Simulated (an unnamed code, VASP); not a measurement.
LiBr: VASP beside the unnamed code

The input INCAR:

```
SYSTEM = LiBr
PREC     = Accurate       ! precision mode
ENCUT    = 750            ! plane-wave cutoff, eV
EDIFF    = 1E-6           ! SCF threshold, eV
ISMEAR   = -1             ! smearing method
SIGMA    = 0.05           ! smearing width, eV
LREAL    = .FALSE.        ! projectors in reciprocal space
LASPH    = .TRUE.         ! aspherical terms in the spheres
NELM     = 120            ! most SCF steps
ALGO     = Normal         ! electronic algorithm
ISIF     = 2              ! what is computed and relaxed
LWAVE    = .FALSE.        ! write WAVECAR
LCHARG   = .FALSE.        ! write CHGCAR
GGA      = PS             ! functional
NBANDS   = 12             ! bands
GGA_COMPAT= .FALSE.
```

The input KPOINTS:

```
Automatic mesh
0
G
  8 8 8
  0 0 0
```

The input POSCAR:

```
LiBr
1.0
    0.0000000000      2.7506500000      2.7506500000
    2.7506500000      0.0000000000      2.7506500000
    2.7506500000      2.7506500000      0.0000000000
Br Li
1 1
Direct
    0.5000000000      0.5000000000      0.5000000000
    0.0000000000      0.0000000000      0.0000000000
```

input.yaml

```yaml
crystal:
  lattice:
    - [0.0, 2.75065, 2.75065]
    - [2.75065, 0.0, 2.75065]
    - [2.75065, 2.75065, 0.0]
  atoms:
    - { symbol: Br, position: [0.5, 0.5, 0.5] }
    - { symbol: Li, position: [0.0, 0.0, 0.0] }
hamiltonian:
  xc: pbesol
  pseudopotentials: { kind: paw }
kpoints:
  mp_grid: { grid: [8, 8, 8] }
scf:
  occupations: { method: fermi_dirac, width: 0.05 }
output:
  forces: true
  stress: true
  eigenvalues: true
```

Alike in both runs: task single point; functional PBEsol; k mesh 8 × 8 × 8; occupations fermi-dirac, width 0.05 eV; no spin polarisation.

```csv
,VASP,unnamed code
version,VASP 6.6.1,unnamed code
potentials or method,"VASP PAW PBE potentials, release 64 (Br, Li_sv)",unnamed-code PAW
plane-wave cutoff (eV),750,420
valence electrons in the cell,10,10
```

|  | VASP | unnamed code | unnamed code less VASP |
| --- | --- | --- | --- |
| gap on the k mesh at the Fermi level (eV) | 4.77 | 4.77 | -0.002 |
| least direct gap on the mesh (eV) | 4.77 | 4.77 | -0.002 |
| pressure (GPa) | -1.3 | -1.3 | +0.02 |

VASP's potentials were made for PBE, not for PBEsol.

Run times:

- unnamed code: 1.1 s of wall time on 1 thread of an Intel Xeon at 2.3 GHz, started by `dft run input.yaml --threads 1 --pin off --max-ram 3584MiB --backend cpu --events-out ev --progress --plain --runs-dir out`.

Each run was timed once on a host shared with other jobs, which can slow it. A run may also have computed things that aren't shown. The unnamed code was a development build. These times show the scale of the cost.
